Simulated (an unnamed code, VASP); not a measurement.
# One calculation of HgOs, two programs

File INCAR:

```
PREC     = Accurate       # precision mode
ENCUT    = 600            # plane-wave cutoff, eV
EDIFF    = 1E-7           # SCF threshold, eV
ISMEAR   = 0              # smearing method
SIGMA    = 0.1            # smearing width, eV
LREAL    = False          # projectors in reciprocal space
LASPH    = True           # aspherical terms in the spheres
NELM     = 100            # most SCF steps
ALGO     = Fast           # electronic algorithm
ISIF     = 3              # what is computed and relaxed
LWAVE    = False          # write WAVECAR
LCHARG   = False          # write CHGCAR
GGA      = PE             # functional
IBRION   = 2              # ionic algorithm
NSW      = 100            # ionic steps
EDIFFG   = -0.01          # ionic threshold
```

Contents of KPOINTS:

```
regular mesh
0
Gamma
  18 18 18
```

File POSCAR:

```
HgOs
1.0
    3.2464151518      0.0000000000      0.0000000000
    0.0000000000      3.2464151518      0.0000000000
    0.0000000000      0.0000000000      3.2464151518
Hg Os
1 1
Direct
    0.0000000000      0.0000000000      0.0000000000
    0.5000000000      0.5000000000      0.5000000000
```

Input for the unnamed code:

```yaml
crystal:
  lattice:
    - [3.2464151518, 0.0, 0.0]
    - [0.0, 3.2464151518, 0.0]
    - [0.0, 0.0, 3.2464151518]
  atoms:
    - { symbol: Hg, position: [0.0, 0.0, 0.0] }
    - { symbol: Os, position: [0.5, 0.5, 0.5] }
basis:
  ecutwfc: 420
kpoints:
  mp_grid: { grid: [18, 18, 18] }
hamiltonian:
  xc: pbe
scf:
  occupations: { method: gaussian, width: 0.1 }
output:
  forces: true
  stress: true
  eigenvalues: true
relax:
  adjacent_minimum: "off"
  f_tol: 0.01
  max_steps: 80
  cell: { stress_tol: 0.05 }
```

Alike in both runs: task relaxation of cell and atoms; functional PBE; k mesh 18 × 18 × 18; occupations gaussian, width 0.1 eV; no spin polarisation.

|  | VASP | unnamed code |
| --- | --- | --- |
| version | VASP 6.6.1 | unnamed code |
| potentials or method | VASP PAW PBE potentials, release 64 (Hg, Os) | scalar-relativistic, plane waves, PAW |
| plane-wave cutoff (eV) | 600 | 420 |
| valence electrons in the cell | 20 | 36 |

|  | VASP | unnamed code | unnamed code less VASP |
| --- | --- | --- | --- |
| gap on the k mesh at the Fermi level, each at its own relaxed structure (eV) | none | none | - |
| relaxed volume (Å³/atom) | 17.27 | 17.12 | -0.146 |
| relaxed length of the cell vector where the two differ most in proportion (Å) | 3.256 | 3.247 | -0.0092 |

A gap of «none» marks a metal or a gap that the smearing closes. VASP's potentials hold 20 valence electrons a cell and the unnamed code's 36, so a difference there can come from the potentials and not from the codes.

Neither program's run includes spin-orbit coupling.

How long it took:

- unnamed code: 25 s of wall time on 1 thread of an Arm Neoverse V2, started by `dft run input.yaml --threads 1 --pin off --max-ram 2560MiB --backend cpu --events-out ev --progress --plain --runs-dir out`.

Each run was timed once on a shared host, so it is rough. The unnamed code's time covers its whole relaxation, of 4 steps. The unnamed code was a development build.
